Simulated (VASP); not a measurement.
Wanted: the native input for a VASP 6.6.1 run.

```yaml
Task: single point
Functional: PBE
Potentials_or_basis: VASP PAW PBE potentials, release 64 (Sc_sv)
Cutoff: 520 eV
k_mesh: 18 × 18 × 10
Occupations: gaussian, width 0.15 eV
Spin: no spin polarisation
Dipole_correction: no
Further_INCAR_settings: ALGO = Fast; EDIFF = 1e-06; NBANDS = 18
```

The structure of Sc lies in POSCAR:

```
Sc
1.0
    3.3087978973      0.0000000000      0.0000000000
   -1.6543989486      2.8655030350     -0.0286550304
    0.0000000000     -0.0526800000      5.2680000000
Sc
2
Direct
    0.3333333333      0.6666666667      0.2500000000
    0.6666666667      0.3333333333      0.7500000000
```

This cell differs from its parent crystal: strain -0.0200 x Voigt [0, 0, 0, 1, 0, 0].

The input as run:

INCAR

```
PREC = Accurate
ENCUT = 520
EDIFF = 1E-6
ISMEAR = 0
SIGMA = 0.15
LREAL = False
LASPH = True
NELM = 80
ALGO = Fast
ISIF = 2
LWAVE = False
LCHARG = False
GGA = PE
NBANDS = 18
```

KPOINTS

```
regular mesh
0
Gamma
  18 18 10
```

Potentials or basis: VASP PAW PBE potentials, release 64 (Sc_sv).

Run with:

```sh
$ cat potpaw_PBE.64/Sc_sv/POTCAR > POTCAR
$ mpirun -np 1 vasp_std > vasp.out
```

Results of the run:

* Pressure: -0.6 GPa
* Band gap on the k mesh: zero (bands 11 and 12 overlap by 1.35 eV)

Caveat: the cell differs from its parent crystal (strain -0.0200 x Voigt [0, 0, 0, 1, 0, 0]).

Run time: 7.7 min on 1 thread of Intel(R) Xeon(R) 6975P-C (Granite Rapids), with other jobs on the host, peak memory 0.69 GiB.
